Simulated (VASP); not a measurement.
Input of a VASP 6.6.1 run:

File INCAR:

```
ALGO = Normal
EDIFF = 1E-6
ENCUT = 500
GGA = PE
GGA_COMPAT = False
ISIF = 2
ISMEAR = 0
LASPH = True
LCHARG = False
LREAL = False
LWAVE = False
NBANDS = 30
NELM = 120
PREC = Accurate
SIGMA = 0.1
```

Contents of KPOINTS:

```
k-points
0
Gamma
  4 2 2
```

The input POSCAR:

```
ZnH2I4
1.0
    0.0000000000      4.2707476334      0.0000000000
   -1.0480855170      0.0000000000      7.2221858508
    7.6394346037      0.0000000000     -0.1267857462
Zn H I
1 2 4
Direct
    0.0000000000      0.3673620480      0.4923461994
    0.5000000000      0.7846024250      0.6670522538
    0.5000000000      0.0845347135      0.8512149035
    0.0000000000      0.3418179032      0.8284127310
    0.5000000000      0.8629462259      0.8929228531
    0.5000000000      0.1844125411      0.3321151473
    0.0000000000      0.7076731634      0.4359349020
```

Potentials or basis: VASP PAW PBE potentials, release 64 (Zn, H, I).

The run is started by

```console
$ cat potpaw_PBE.64/Zn/POTCAR potpaw_PBE.64/H/POTCAR potpaw_PBE.64/I/POTCAR > POTCAR
$ mpirun -np 1 vasp_std > vasp.out
```

Q: Estimate the largest force.

A: 0.015 eV/Å.

Q: Estimate the pressure.

A: 0.0 GPa.

Stress tensor (GPa, compression positive):
```
-0.01  0.00 -0.01
 0.00  0.12  0.00
-0.01  0.00  0.00
```

Caveat: the k points lie up to 0.44 Å⁻¹ apart; this functional lacks dispersion, which binds layers or chains, so the pressure and a relaxed spacing across them are unreliable.

The PBE single point behind this (7 atoms in its input) took 57 s of wall time on one MPI rank of Intel Xeon 8481C. The host was shared with other jobs, which can slow a run.
